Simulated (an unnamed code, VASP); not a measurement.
One calculation of SnO, two programs

INCAR

```
ALGO = Normal ; EDIFF = 1E-6
ENCUT = 1340 ; GGA_COMPAT = F
ISIF = 2 ; ISMEAR = 0
LASPH = T ; LCHARG = F
LREAL = F ; LWAVE = F
NBANDS = 28 ; NELM = 120
PREC = Accurate ; SIGMA = 0.15
```

KPOINTS

```
k-points
0
Gamma
  10 10 8
```

POSCAR

```
SnO
1.0
    3.5032000000      0.0000000000      0.0000000000
    0.0000000000      3.5032000000      0.0000000000
    0.0000000000      0.0000000000      5.2140000000
Sn O
2 2
Direct
    0.0000000000      0.5000000000      0.2457459271
    0.5000000000      0.0000000000      0.7542540729
    0.0000000000      0.0000000000      0.0000000000
    0.5000000000      0.5000000000      0.0000000000
```

Input for the unnamed code:

```yaml
crystal:
  lattice:
    - [3.5032, 0.0, 0.0]
    - [0.0, 3.5032, 0.0]
    - [0.0, 0.0, 5.214]
  atoms:
    - { symbol: Sn, position: [0.0, 0.5, 0.2457459271] }
    - { symbol: Sn, position: [0.5, 0.0, 0.7542540729] }
    - { symbol: O, position: [0.0, 0.0, 0.0] }
    - { symbol: O, position: [0.5, 0.5, 0.0] }
basis:
  ecutwfc: 520.0
kpoints:
  mp_grid: { grid: [10, 10, 8] }
hamiltonian:
  xc: lda
scf:
  occupations: { method: gaussian, width: 0.15 }
output:
  forces: true
  stress: true
  eigenvalues: true
```

Alike in both runs: task single point; functional LDA; k mesh 10 × 10 × 8; occupations gaussian, width 0.15 eV; no spin polarisation.

```csv
,VASP,unnamed code
version,VASP 6.6.1,unnamed code
potentials or method,"VASP PAW LDA potentials, release 64 (Sn_d, O_h)","scalar-relativistic, plane waves, PAW"
plane-wave cutoff (eV),1340,520
valence electrons in the cell,40,40
```

```csv
,VASP,unnamed code,unnamed code less VASP
gap on the k mesh at the Fermi level (eV),none,none,-
pressure (GPa),6.8,6.4,-0.38
"traceless stress, the component that is largest in VASP (GPa)",-13.97,-14.05,-0.081
rms of the force components (eV/Å),0.354,0.404,+0.0495
```

LDA's correlation is that of Perdew and Zunger in VASP and of Perdew and Wang (1992) in the unnamed code. Atom by atom the forces differ by 0.049 eV/Å (rms over components). A gap of «none» marks a metal or a gap that the smearing closes.

Run times:

- unnamed code: 6.4 s of wall time on 1 thread of an Intel Xeon 6975P-C (Granite Rapids), started by `dft run input.yaml --threads 1 --pin off --max-ram 2048MiB --backend cpu --events-out ev --progress --plain --runs-dir out`.

Each run was timed once on a shared host, so it is rough. A run may also have computed things that aren't shown. The unnamed code was a development build.
